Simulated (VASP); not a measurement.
# CaB15N16 (a cell with a defect) in VASP: further runs

Runs on CaB15N16 (a cell with a defect). Level: PBE. Tasks: single point.

Everything below comes from runs of VASP 6.6.1. Logs are shortened: lines on timing, memory, paths and dates and some standing lists are left out, and cuts for length are marked.

## 1. The cell of the first run

The cell holds a defect, 32 atoms: a = 6.277 Å, b = 6.277 Å, c = 6.277 Å, α = 109.47°, β = 109.47°, γ = 109.47°.

## 2. Single point, PBE

Input file INCAR:

```
PREC = Accurate ; ENCUT = 520
EDIFF = 1E-6 ; ISMEAR = 0
SIGMA = 0.01 ; LREAL = Auto
LASPH = T ; NELM = 60
ALGO = Normal ; ISIF = 2
LWAVE = F ; LCHARG = T
GGA = PE ; LELF = T
LVHAR = T ; NELECT = 136.0
NBANDS = 90
```

Input file KPOINTS:

```
Automatic mesh
0
Gamma
  1 1 1
  0.25 0.25 0.25
```

Input file POSCAR:

```
CaB15N16
1.0
   -3.6241103844      3.6241103844     -3.6241103844
    3.6241103844      3.6241103844      3.6241103844
    3.6241103844     -3.6241103844     -3.6241103844
B Ca N
15 1 16
Direct
   -0.0137227725     -0.0137227725     -0.0101202413
    0.0036025311      0.2500000000      0.7637227725
    0.0036025311      0.5137227725      0.5000000000
   -0.0137227725      0.7398797587      0.2362772275
    0.2500000000      0.0036025311      0.7637227725
    0.2500000000      0.5137227725      0.2536025311
    0.2500000000      0.7500000000      0.0000000000
    0.5137227725      0.0036025311      0.5000000000
    0.5137227725      0.2500000000      0.2536025311
    0.4963974689      0.4963974689      0.0101202413
    0.4963974689      0.7601202413      0.7463974689
    0.7398797587     -0.0137227725      0.2362772275
    0.7500000000      0.2500000000      0.0000000000
    0.7601202413      0.4963974689      0.7463974689
    0.7500000000      0.7500000000      0.5000000000
    0.2500000000      0.2500000000      0.5000000000
   -0.0625793410     -0.0625793410      0.1874206590
   -0.0054729956      0.2500000000      0.0067598823
    0.0122328779      0.5054729956      0.7554729956
   -0.0054729956      0.7567598823      0.5000000000
    0.2500000000     -0.0054729956      0.0067598823
    0.2500000000      0.2500000000      0.8125793410
    0.2500000000      0.5625793410      0.5000000000
    0.2500000000      0.7567598823      0.2445270044
    0.5054729956      0.0122328779      0.7554729956
    0.5625793410      0.2500000000      0.5000000000
    0.5054729956      0.5054729956      0.2622328779
    0.4877671221      0.7432401177     -0.0067598823
    0.7567598823     -0.0054729956      0.5000000000
    0.7567598823      0.2500000000      0.2445270044
    0.7432401177      0.4877671221     -0.0067598823
    0.7432401177      0.7432401177      0.7377671221
```

Potentials or basis: VASP PAW PBE potentials, release 64 (B, Ca_sv, N).

On the command line:

```console
$ cat potpaw_PBE.64/B/POTCAR potpaw_PBE.64/Ca_sv/POTCAR potpaw_PBE.64/N/POTCAR > POTCAR
$ mpirun -np 1 vasp_std > vasp.out
```

OUTCAR:

```text
PREC = Accurate
   ENCUT = 520
   EDIFF = 1E-6
   ISMEAR = 0
   LREAL = Auto
   LASPH = T
   NELM = 60
   ISIF = 2
   GGA = PE
   NELECT = 136.0

 ion  position               nearest neighbor table
   1  0.986  0.986  0.990-  17 1.47  32 1.55  21 1.61  18 1.61  16 2.62
   2  0.004  0.250  0.764-  22 1.47  18 1.55  29 1.61  19 1.61  16 2.62
   3  0.004  0.514  0.500-  23 1.47  20 1.55  30 1.61  19 1.61  16 2.62
   4  0.986  0.740  0.236-  17 1.47  31 1.55  24 1.61  20 1.61  16 2.62
   5  0.250  0.004  0.764-  22 1.47  21 1.55  20 1.61  25 1.61  16 2.62
   6  0.250  0.514  0.254-  23 1.47  24 1.55  18 1.61  27 1.61  16 2.62
   7  0.250  0.750  0.000-  21 1.52  24 1.52  19 1.52  28 1.52
   8  0.514  0.004  0.500-  26 1.47  29 1.55  24 1.61  25 1.61  16 2.62
   9  0.514  0.250  0.254-  26 1.47  30 1.55  21 1.61  27 1.61  16 2.62
  10  0.496  0.496  0.010-  22 1.47  27 1.55  28 1.61  31 1.61  16 2.62
  11  0.496  0.760  0.746-  23 1.47  25 1.55  28 1.61  32 1.61  16 2.62
  12  0.740  0.986  0.236-  17 1.47  28 1.55  29 1.61  30 1.61  16 2.62
  13  0.750  0.250  0.000-  18 1.52  30 1.52  25 1.52  31 1.52
  14  0.760  0.496  0.746-  26 1.47  19 1.55  31 1.61  32 1.61  16 2.62
  15  0.750  0.750  0.500-  20 1.52  29 1.52  27 1.52  32 1.52
  16  0.250  0.250  0.500-  17 1.96  22 1.96  23 1.96  26 1.96  11 2.62  10 2.62  14 2.62   1 2.62
                             4 2.62  12 2.62   3 2.62   5 2.62   6 2.62   8 2.62   9 2.62   2 2.62
  17  0.937  0.937  0.187-   1 1.47   4 1.47  12 1.47  16 1.96
  18  0.995  0.250  0.007-  13 1.52   2 1.55   6 1.61   1 1.61
  19  0.012  0.505  0.755-   7 1.52  14 1.55   2 1.61   3 1.61
  20  0.995  0.757  0.500-  15 1.52   3 1.55   5 1.61   4 1.61
  21  0.250  0.995  0.007-   7 1.52   5 1.55   9 1.61   1 1.61
  22  0.250  0.250  0.813-  10 1.47   5 1.47   2 1.47  16 1.96
[... 8 lines left out ...]
  31  0.743  0.488  0.993-  13 1.52   4 1.55  10 1.61  14 1.61
  32  0.743  0.743  0.738-  15 1.52   1 1.55  14 1.61  11 1.61

  LATTYP: Found a body centered cubic cell.
 ALAT       =     7.2482207688

  Lattice vectors:

 A1 = (  -3.6241103844,   3.6241103844,  -3.6241103844)
 A2 = (   3.6241103844,   3.6241103844,   3.6241103844)
 A3 = (   3.6241103844,  -3.6241103844,  -3.6241103844)

Analysis of symmetry for initial positions (statically):
=====================================================================
 Subroutine PRICEL returns:
 Original cell was already a primitive cell.

 Routine SETGRP: Setting up the symmetry group for a
 body centered cubic supercell.

 Subroutine GETGRP returns: Found 24 space group operations
 (whereof  2 operations were pure point group operations)
 out of a pool of 48 trial point group operations.

[... 155 lines left out ...]
   NSW    =      0    number of steps for IOM
[... 5 lines left out ...]
   TEBEG  =    0.0;   TEEND  =   0.0 temperature during run
   PSTRESS=    0.0 pullay stress
   NELECT =     136.0000    total number of electrons
   NUPDOWN=      -1.0000    fix difference up-down
   EMIN   =  10.00;   EMAX   =-10.00  energy-range for DOS
   EFERMI =   0.00;   METHOD = LEGACY
   ISMEAR =     0;   SIGMA  =   0.01  broadening in eV -4-tet -1-fermi 0-gaus
   EFERMI_NEDOS =   21; number of points for ismear=-14 and -15
   IALGO  =     38    algorithm
   IMIX   =      4    mixing-type and parameters
     AMIX     =   0.40;   BMIX     =  1.00
     AMIX_MAG =   1.60;   BMIX_MAG =  1.00
  volume/ion in A,a.u.               =       5.95        40.15
  Fermi-wavevector in a.u.,A,eV,Ry     =   1.463411  2.765446 29.137862  2.141572
  Thomas-Fermi vector in A             =   2.579509
   LORBIT       =      0    0 simple, 1 ext, 2 COOP (PROOUT), +10 PAW based schemes
   GGA     = PE    functional components
   LHFCALC =     F    Hartree Fock is set to
   AEXX    =    0.0000 exact exchange contribution
   IVDW    =     0    specifies the selected vdW correction
   LEPSILON=     F    determine dielectric tensor
   LRPA    =     F    only Hartree local field effects (RPA)
 non-spin polarized calculation
 Gauss-broadening in eV      SIGMA  =   0.01
  energy-cutoff  :      520.00
  volume of cell :      190.40
 maximum number of plane-waves:      5072
 NGX is ok and might be reduce to    48

 number of electron     135.9999998 magnetization

 Free energy of the ion-electron system (eV)
  ---------------------------------------------------
  ext. energy  EPLUGINS =         0.00000000
  ---------------------------------------------------
  free energy    TOTEN  =      -254.24944487 eV

  energy without entropy =     -254.24944487  energy(sigma->0) =     -254.24944487

 E-fermi :   8.2253     XC(G=0): -12.9667

 val. band max:        8.1366807214   @ k =   0.2500   0.2500   0.2500
 cond. band min:      14.1558524942   @ k =   0.2500   0.2500   0.2500
 fundamental gap:      6.0191717728
 Fermi energy:         8.2253192202

 k-point     1 :       0.2500    0.2500    0.2500
  band No.  band energies     occupation
      1     -28.8403      2.00000
      2     -11.9584      2.00000
      3     -11.9584      2.00000
      4     -11.9584      2.00000
      5     -10.5751      2.00000
      6     -10.5751      2.00000
[... 72 lines left out ...]
     79      15.1521      0.00000
     80      15.7701      0.00000
 [bands above 80 left out]

------------------------ aborting loop because EDIFF is reached ----------------------------------------

  FORCE on cell =-STRESS in cart. coord.  units (eV):
  Direction    XX          YY          ZZ          XY          YZ          ZX
  --------------------------------------------------------------------------------------
  -------------------------------------------------------------------------------------
  Total       51.6228889     51.6228889     51.6228889      0.0000000      0.0000000      0.0000000
  in kB      434.3988272    434.3988272    434.3988272      0.0000000      0.0000000      0.0000000
  external PRESSURE =     434.3988272 kB  Pullay stress =       0.0000000 kB

 VOLUME and BASIS-vectors are now :
 -----------------------------------------------------------------------------
  energy-cutoff  :      520.00
  volume of cell :      190.40
      direct lattice vectors                 reciprocal lattice vectors
    -3.624110384  3.624110384 -3.624110384     0.000000000  0.137964893 -0.137964893
     3.624110384  3.624110384  3.624110384     0.137964893  0.137964893  0.000000000
     3.624110384 -3.624110384 -3.624110384     0.137964893  0.000000000 -0.137964893

 POSITION                                       TOTAL-FORCE (eV/Angst)
 -----------------------------------------------------------------------------------
      3.58743      3.56132     -3.58743        -0.015050      0.009661      0.015050
      3.66079     -1.84873     -1.87484         0.015050     -0.015050      0.009661
      3.66079      0.06279      0.03668         0.015050     -0.009661      0.015050
     -0.03668      5.39949     -1.74927        -0.015050     -0.015050     -0.009661
      1.87484     -1.84873     -3.66079        -0.009661     -0.015050     -0.015050
      1.87484      1.84873      0.03668        -0.009661      0.015050      0.015050
[... 24 lines left out ...]
      2.67375      0.86169     -4.52547         0.010704      0.010704      0.005071
      2.67375      2.71342     -2.67375         0.010704     -0.005071     -0.010704
 -----------------------------------------------------------------------------------
    total drift:                               -0.000007     -0.000007      0.000007

  FREE ENERGIE OF THE ION-ELECTRON SYSTEM (eV)
  ---------------------------------------------------
  free  energy   TOTEN  =      -254.2494448742 eV

  energy  without entropy=     -254.2494448742  energy(sigma->0) =     -254.24944487
```

Run time: 48 s. Hardware: 1 thread of Intel Xeon Platinum 8488C (Sapphire Rapids), shared host; peak memory 0.33 GiB.

Results:

- Free energy: -254.2494 eV
- Largest force: 0.067 eV/Å

Forces in eV/Å, atoms in the order of the input:
```
B   -0.015  0.010  0.015
B    0.015 -0.015  0.010
B    0.015 -0.010  0.015
B   -0.015 -0.015 -0.010
B   -0.010 -0.015 -0.015
B   -0.010  0.015  0.015
B    0.000  0.000  0.000
B   -0.015 -0.010 -0.015
B   -0.015  0.015  0.010
B    0.015  0.010 -0.015
B    0.015  0.015 -0.010
B    0.010 -0.015  0.015
B    0.000  0.000  0.000
B    0.010  0.015 -0.015
B    0.000  0.000  0.000
Ca   0.000  0.000  0.000
N   -0.039 -0.039  0.039
N   -0.011  0.011 -0.005
N   -0.005 -0.011  0.011
N   -0.011  0.005 -0.011
N    0.005  0.011  0.011
N    0.039 -0.039 -0.039
N    0.039  0.039  0.039
N    0.005 -0.011 -0.011
N   -0.011 -0.011  0.005
N   -0.039  0.039 -0.039
N   -0.011 -0.005  0.011
N   -0.005  0.011 -0.011
N    0.011  0.005  0.011
N    0.011 -0.011 -0.005
N    0.011  0.011  0.005
N    0.011 -0.005 -0.011
```

Caveat: the k points lie up to 1.23 Å⁻¹ apart, too coarse for converged energies, forces and pressures; the cell carries a net charge on a neutralising background, which shifts energy and pressure; the cell is charged against a uniform background, so pressure and absolute levels hang on convention.

## 3. Single point, PBE

Input file INCAR:

```
SYSTEM = CaB15N16
PREC = Accurate
ENCUT = 520
EDIFF = 1E-6
ISMEAR = 0
SIGMA = 0.01
LREAL = Auto
LASPH = .True.
NELM = 60
ALGO = Normal
ISIF = 2
LWAVE = .False.
LCHARG = .True.
GGA = PE
LELF = .True.
LVHAR = .True.
NELECT = 134.0
NBANDS = 90
```

KPOINTS is that of step 2.

Input file POSCAR:

```
CaB15N16
1.0
   -3.6241103844      3.6241103844     -3.6241103844
    3.6241103844      3.6241103844      3.6241103844
    3.6241103844     -3.6241103844     -3.6241103844
B Ca N
15 1 16
Direct
   -0.0109591975     -0.0109591975     -0.0110565295
   -0.0000973320      0.2500000000      0.7609591975
   -0.0000973320      0.5109591975      0.5000000000
   -0.0109591975      0.7389434705      0.2390408025
    0.2500000000     -0.0000973320      0.7609591975
    0.2500000000      0.5109591975      0.2499026680
    0.2500000000      0.7500000000      0.0000000000
    0.5109591975     -0.0000973320      0.5000000000
    0.5109591975      0.2500000000      0.2499026680
    0.5000973320      0.5000973320      0.0110565295
    0.5000973320      0.7610565295      0.7500973320
    0.7389434705     -0.0109591975      0.2390408025
    0.7500000000      0.2500000000      0.0000000000
    0.7610565295      0.5000973320      0.7500973320
    0.7500000000      0.7500000000      0.5000000000
    0.2500000000      0.2500000000      0.5000000000
   -0.0661907157     -0.0661907157      0.1838092843
   -0.0039450934      0.2500000000      0.0074016238
    0.0113467172      0.5039450934      0.7539450934
   -0.0039450934      0.7574016238      0.5000000000
    0.2500000000     -0.0039450934      0.0074016238
    0.2500000000      0.2500000000      0.8161907157
    0.2500000000      0.5661907157      0.5000000000
    0.2500000000      0.7574016238      0.2460549066
    0.5039450934      0.0113467172      0.7539450934
    0.5661907157      0.2500000000      0.5000000000
    0.5039450934      0.5039450934      0.2613467172
    0.4886532828      0.7425983762     -0.0074016238
    0.7574016238     -0.0039450934      0.5000000000
    0.7574016238      0.2500000000      0.2460549066
    0.7425983762      0.4886532828     -0.0074016238
    0.7425983762      0.7425983762      0.7386532828
```

Potentials or basis: VASP PAW PBE potentials, release 64 (B, Ca_sv, N).

On the command line:

```console
$ cat potpaw_PBE.64/B/POTCAR potpaw_PBE.64/Ca_sv/POTCAR potpaw_PBE.64/N/POTCAR > POTCAR
$ mpirun -np 1 vasp_std > vasp.out
```

OUTCAR:

```text
SYSTEM = CaB15N16
   PREC = Accurate
   ENCUT = 520
   EDIFF = 1E-6
   ISMEAR = 0
   LREAL = Auto
   LASPH = .True.
   NELM = 60
   ISIF = 2
   GGA = PE
   NELECT = 134.0

 ion  position               nearest neighbor table
   1  0.989  0.989  0.989-  17 1.49  32 1.56  21 1.59  18 1.59  16 2.62
   2  1.000  0.250  0.761-  22 1.49  18 1.56  19 1.59  29 1.59  16 2.62
   3  1.000  0.511  0.500-  23 1.49  20 1.56  19 1.59  30 1.59  16 2.62
   4  0.989  0.739  0.239-  17 1.49  31 1.56  24 1.59  20 1.59  16 2.62
   5  0.250  1.000  0.761-  22 1.49  21 1.56  20 1.59  25 1.59  16 2.62
   6  0.250  0.511  0.250-  23 1.49  24 1.56  18 1.59  27 1.59  16 2.62
   7  0.250  0.750  0.000-  19 1.53  21 1.53  24 1.53  28 1.53
   8  0.511  1.000  0.500-  26 1.49  29 1.56  24 1.59  25 1.59  16 2.62
   9  0.511  0.250  0.250-  26 1.49  30 1.56  27 1.59  21 1.59  16 2.62
  10  0.500  0.500  0.011-  22 1.49  27 1.56  28 1.59  31 1.59  16 2.62
  11  0.500  0.761  0.750-  23 1.49  25 1.56  28 1.59  32 1.59  16 2.62
  12  0.739  0.989  0.239-  17 1.49  28 1.56  29 1.59  30 1.59  16 2.62
  13  0.750  0.250  0.000-  18 1.53  25 1.53  30 1.53  31 1.53
  14  0.761  0.500  0.750-  26 1.49  19 1.56  31 1.59  32 1.59  16 2.62
[... 252 lines left out ...]
      2     -12.4039      2.00000
      3     -12.4039      2.00000
      4     -12.4039      2.00000
      5     -10.8155      2.00000
      6     -10.8155      2.00000
[... 71 lines left out ...]
     78      15.2245      0.00000
     79      15.2245      0.00000
 [bands above 79 left out]

------------------------ aborting loop because EDIFF is reached ----------------------------------------

  FORCE on cell =-STRESS in cart. coord.  units (eV):
  Direction    XX          YY          ZZ          XY          YZ          ZX
  --------------------------------------------------------------------------------------
  -------------------------------------------------------------------------------------
  Total       25.1160311     25.1160311     25.1160311     -0.0000000      0.0000000      0.0000000
  in kB      211.3476157    211.3476157    211.3476157     -0.0000000      0.0000000      0.0000000
  external PRESSURE =     211.3476157 kB  Pullay stress =       0.0000000 kB

 VOLUME and BASIS-vectors are now :
 -----------------------------------------------------------------------------
  energy-cutoff  :      520.00
  volume of cell :      190.40
      direct lattice vectors                 reciprocal lattice vectors
    -3.624110384  3.624110384 -3.624110384     0.000000000  0.137964893 -0.137964893
     3.624110384  3.624110384  3.624110384     0.137964893  0.137964893  0.000000000
     3.624110384 -3.624110384 -3.624110384     0.137964893  0.000000000 -0.137964893

 POSITION                                       TOTAL-FORCE (eV/Angst)
 -----------------------------------------------------------------------------------
      3.58404      3.58475     -3.58404         0.001792      0.019065     -0.001792
      0.04007      1.77199     -5.47553        -0.001792      0.001792      0.019065
      0.04007      3.66347     -3.58404        -0.001792     -0.019065     -0.001792
     -0.04007      5.39610     -1.77269         0.001792      0.001792     -0.019065
      5.47553      1.77199     -0.04007        -0.019065      0.001792      0.001792
      1.85142      1.85213      0.04007        -0.019065     -0.001792     -0.001792
[... 24 lines left out ...]
      2.67696      0.86491     -4.51761        -0.014651     -0.014651      0.031710
      2.67696      2.70556     -2.67696        -0.014651     -0.031710      0.014651
 -----------------------------------------------------------------------------------
    total drift:                               -0.000001     -0.000002      0.000001

  FREE ENERGIE OF THE ION-ELECTRON SYSTEM (eV)
  ---------------------------------------------------
  free  energy   TOTEN  =      -270.2234529063 eV

  energy  without entropy=     -270.2080266744  energy(sigma->0) =     -270.21573979
```

OSZICAR:

```text
N       E                     dE             d eps       ncg     rms          rms(c)
DAV:   1     0.738352638499E+03    0.73835E+03   -0.71000E+04   180   0.148E+03
DAV:   2    -0.225607078130E+03   -0.96396E+03   -0.92731E+03   222   0.365E+02
DAV:   3    -0.284149008057E+03   -0.58542E+02   -0.58040E+02   224   0.931E+01
DAV:   4    -0.285984076597E+03   -0.18351E+01   -0.18284E+01   264   0.130E+01
DAV:   5    -0.286028407504E+03   -0.44331E-01   -0.44325E-01   240   0.163E+00    0.271E+01
DAV:   6    -0.271543138534E+03    0.14485E+02   -0.40948E+01   208   0.210E+01    0.129E+01
DAV:   7    -0.270451171521E+03    0.10920E+01   -0.49475E+00   216   0.793E+00    0.791E+00
DAV:   8    -0.270236265917E+03    0.21491E+00   -0.84125E-01   216   0.357E+00    0.173E+00
DAV:   9    -0.270220992110E+03    0.15274E-01   -0.11687E-01   208   0.157E+00    0.453E-01
DAV:  10    -0.270223326779E+03   -0.23347E-02   -0.34025E-02   216   0.642E-01    0.242E-01
DAV:  11    -0.270223287564E+03    0.39215E-04   -0.42030E-03   208   0.281E-01    0.840E-02
DAV:  12    -0.270223432981E+03   -0.14542E-03   -0.72229E-04   208   0.123E-01    0.253E-02
DAV:  13    -0.270223450172E+03   -0.17191E-04   -0.76685E-05   224   0.339E-02    0.171E-02
DAV:  14    -0.270223452723E+03   -0.25514E-05   -0.77420E-06   224   0.121E-02    0.640E-03
DAV:  15    -0.270223452906E+03   -0.18338E-06   -0.52789E-06   208   0.829E-03
   1 F= -.27022345E+03 E0= -.27021574E+03  d E =-.154262E-01
```

It took 54 s on 1 thread of Intel Xeon Platinum 8488C (Sapphire Rapids), shared host; peak memory 0.33 GiB.

What came out:

```
Free energy   : -270.2235 eV
Largest force : 0.069 eV/Å
```

Forces on the atoms (eV/Å):
```
B    0.002  0.019 -0.002
B   -0.002  0.002  0.019
B   -0.002 -0.019 -0.002
B    0.002  0.002 -0.019
B   -0.019  0.002  0.002
B   -0.019 -0.002 -0.002
B    0.000  0.000  0.000
B    0.002 -0.019  0.002
B    0.002 -0.002  0.019
B   -0.002  0.019  0.002
B   -0.002 -0.002 -0.019
B    0.019  0.002 -0.002
B    0.000  0.000  0.000
B    0.019 -0.002  0.002
B    0.000  0.000  0.000
Ca   0.000  0.000  0.000
N   -0.040 -0.040  0.040
N    0.015 -0.015 -0.032
N   -0.032  0.015 -0.015
N    0.015  0.032  0.015
N    0.032 -0.015 -0.015
N    0.040 -0.040 -0.040
N    0.040  0.040  0.040
N    0.032  0.015  0.015
N    0.015  0.015  0.032
N   -0.040  0.040 -0.040
N    0.015 -0.032 -0.015
N   -0.032 -0.015  0.015
N   -0.015  0.032 -0.015
N   -0.015  0.015 -0.032
N   -0.015 -0.015  0.032
N   -0.015 -0.032  0.015
```

Caveat: the k points lie up to 1.23 Å⁻¹ apart, too coarse for converged energies, forces and pressures; the cell carries a net charge on a neutralising background, which shifts energy and pressure; the cell is charged against a uniform background, so pressure and absolute levels hang on convention.

(Part 1 of 2 ends here.)
